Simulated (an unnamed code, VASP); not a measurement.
Sr: VASP beside the unnamed code

```xyz
1
Lattice="0.0000 2.9695 2.9695 2.9695 0.0000 2.9695 2.9695 2.9695 0.0000" Properties=species:S:1:pos:R:3 pbc="T T T"
Sr    0.0000    0.0000    0.0000
```

Alike in both runs: functional PBEsol; k mesh 12 × 12 × 12; occupations fermi-dirac, width 0.15 eV; no spin polarisation.

The unnamed code relaxed the structure, and its values are those at the end. VASP's run is a single point on that final structure, the one shown.

|  | VASP | unnamed code |
| --- | --- | --- |
| version | VASP 6.6.1 | unnamed code |
| potentials or method | VASP PAW PBE potentials, release 64 (Sr_sv) | scalar-relativistic, plane waves, PAW |
| plane-wave cutoff (eV) | 500 | 420 |
| valence electrons in the cell | 10 | 10 |

```csv
,VASP,unnamed code,unnamed code less VASP
gap on the k mesh at the Fermi level (eV),none,none,-
pressure (GPa),0.0,0.0,-0.01
```

VASP's potentials were made for PBE, not for PBEsol. A gap of «none» marks a metal or a gap that the smearing closes.

How long it took:

|  | VASP | unnamed code |
| --- | --- | --- |
| wall time | not given | 12 s |
| run on | 1 core | 1 thread |
| processor | Intel Xeon 8259CL | AMD EPYC 7R43 (Zen 3) |
| launch command | `mpirun -np 1 vasp_std > vasp.out` | `dft run input.yaml --threads 1 --pin off --max-ram 2560MiB --backend cpu --events-out ev --progress --plain --runs-dir out` |

Each time is that of a single run on a host shared with other jobs, which can slow it. The unnamed code's time covers its whole relaxation, of 4 steps. The unnamed code was a development build. These times show the scale of the cost.
